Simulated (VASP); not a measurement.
Set up this calculation in VASP 6.6.1, as the native input.

```
Task                               : single point
Functional                         : HSE06
Potentials or basis                : VASP PAW PBE potentials, release 64 (Mg, S)
Cutoff                             : 520 eV
k mesh                             : 6 × 6 × 6
Occupations                        : gaussian, width 0.01 eV
Spin                               : no spin polarisation
Dipole correction                  : no
Grid for exact exchange (PRECFOCK) : Normal
Further INCAR settings             : ALGO = Normal; EDIFF = 1e-06; NBANDS = 11
Share of exact exchange            : 0.25
Screening parameter                : 0.2079 1/Å
```

The system is MgS.

```
Mg S
1.0
     0.00000    2.77426    2.90637
     2.77426    0.00000    2.90637
     2.77426    2.77426    0.00000
Mg S
1 1
Cartesian
  0.0000 0.0000 0.0000
  1.3871 1.3871 1.4532
```

This cell differs from its parent crystal: epitaxial xy strain -2.0%.

The input as run:

POSCAR

```
MgS
1.0
    0.0000000000      2.7742593044      2.9063722572
    2.7742593044      0.0000000000      2.9063722572
    2.7742593044      2.7742593044      0.0000000000
Mg S
1 1
Direct
    0.0000000000      0.0000000000      0.0000000000
    0.2500000000      0.2500000000      0.2500000000
```

INCAR.step1

```
PREC = Accurate ; ENCUT = 520
EDIFF = 1E-5 ; ISMEAR = 0
SIGMA = 0.01 ; LREAL = F
LASPH = T ; NELM = 100
ALGO = Normal ; ISIF = 2
LWAVE = T ; LCHARG = F
GGA = PE ; NBANDS = 11
```

INCAR.step2

```
PREC = Accurate ; ENCUT = 520
EDIFF = 1E-6 ; ISMEAR = 0
SIGMA = 0.01 ; LREAL = F
LASPH = T ; NELM = 100
ALGO = Normal ; ISIF = 2
LWAVE = F ; LCHARG = F
GGA = PE ; LHFCALC = T
HFSCREEN = 0.2079 ; PRECFOCK = Normal
ISTART = 1 ; NBANDS = 11
```

KPOINTS

```
regular mesh
0
Gamma
  6 6 6
```

Potentials or basis: VASP PAW PBE potentials, release 64 (Mg, S).

Launch:

```sh
$ cat potpaw_PBE.64/Mg/POTCAR potpaw_PBE.64/S/POTCAR > POTCAR
$ cp INCAR.step1 INCAR
$ mpirun -np 1 vasp_std > vasp.out
$ cp INCAR.step2 INCAR
$ mpirun -np 1 vasp_std > vasp.out
```

It gave:

```yaml
Pressure: 0.7 GPa
Band_gap_on_the_k_mesh: 4.53 eV
```

Caveat: the cell differs from its parent crystal (epitaxial xy strain -2.0%); the structure was generated, so it needn't be the stable form of MgS; the PAW data sets were made with another functional, which shifts forces and pressure a little.

Wall time 39 min on 1 thread of AMD EPYC 7R43 64-Core Processor (Zen 3) (shared host), peak memory 0.26 GiB.
